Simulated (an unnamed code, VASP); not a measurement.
**One calculation of Ge, two programs**

```
Ge
1.0
     0.00000    2.81071    2.81071
     2.81071    0.00000    2.81071
     2.81071    2.81071    0.00000
Ge
2
Direct
  0.50000 0.50000 0.50000
  0.75000 0.75000 0.75000
```

Alike in both runs: functional LDA; k mesh 14 × 14 × 14; occupations gaussian, width 0.1 eV; no spin polarisation.

The unnamed code relaxed the structure, and its values are those at the end. VASP's run is a single point on that final structure, the one shown.

```csv
,VASP,unnamed code
version,VASP 6.6.1,unnamed code
potentials or method,"VASP PAW LDA potentials, release 64 (Ge_d)","scalar-relativistic, plane waves, PAW"
plane-wave cutoff (eV),520,420
valence electrons in the cell,28,28
```

```tsv
	VASP	unnamed code	unnamed code less VASP
gap on the k mesh at the Fermi level (eV)	none	none	-
pressure (GPa)	0.3	0.0	-0.25
```

The unnamed code warns that its potentials were made for another functional, while VASP's fit it. LDA's correlation is that of Perdew and Zunger in VASP and of Perdew and Wang (1992) in the unnamed code. A gap of «none» marks a metal or a gap that the smearing closes.

How long it took:

|  | unnamed code | VASP |
| --- | --- | --- |
| wall time | 5.3 s | not given |
| run on | 1 thread | 1 core |
| processor | AMD EPYC 9R45 (Zen 5) | Intel Xeon 8259CL |
| launch command | `dft run input.yaml --threads 1 --pin off --max-ram 2048MiB --backend cpu --events-out ev --progress --plain --runs-dir out` | `mpirun -np 1 vasp_std > vasp.out` |

Each run was timed once on a host shared with other jobs, which can slow it. The unnamed code's time covers its whole relaxation, of 4 steps. The unnamed code was a development build.
